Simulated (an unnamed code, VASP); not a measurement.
# Two plane-wave programs on Al

```
CELL_PARAMETERS angstrom
0.07590 2.02398 2.02398
2.02398 0.07590 2.02398
2.09988 2.09988 0.00000
ATOMIC_POSITIONS crystal
Al 0.00000 0.00000 0.00000
```

Change from the starting cell: strain +0.0750 x Voigt [0, 0, 0, 0, 0, 1], atoms carried along.

Alike in both runs: task single point; functional r2SCAN; k mesh 20 × 20 × 20; occupations gaussian, width 0.15 eV; no spin polarisation.

|  | VASP | unnamed code |
| --- | --- | --- |
| version | VASP 6.6.1 | unnamed code |
| potentials or method | VASP PAW PBE potentials, release 64 (Al) | scalar-relativistic, plane waves, PAW |
| plane-wave cutoff (eV) | 520 | 500 |
| valence electrons in the cell | 3 | 3 |

VASP gave:

| Item | Value |
| --- | --- |
| gap on the k mesh at the Fermi level (eV) | none |
| pressure (GPa) | -3.1 |
| traceless stress, the component that is largest in VASP (GPa) | -2.85 |

Which values does the unnamed code return?

gap on the k mesh at the Fermi level (eV): none; pressure (GPa): -2.8; traceless stress, the component that is largest in VASP (GPa): -2.86.

VASP's potentials were made for PBE, not for r2SCAN. A gap of «none» marks a metal or a gap that the smearing closes.

Run times:

|  | VASP | unnamed code |
| --- | --- | --- |
| wall time | not given | 16 s |
| run on | 1 core | 1 thread |
| processor | Intel Xeon 6975P-C (Granite Rapids) | Arm Neoverse V1 |
| launch command | `mpirun -np 1 vasp_std > vasp.out` | `dft run input.yaml --threads 1 --pin off --max-ram 2560MiB --backend cpu --events-out ev --progress --plain --runs-dir out` |

Each run was timed once on a shared host, so it is rough. A time includes anything else that the run computed. The unnamed code was a development build.
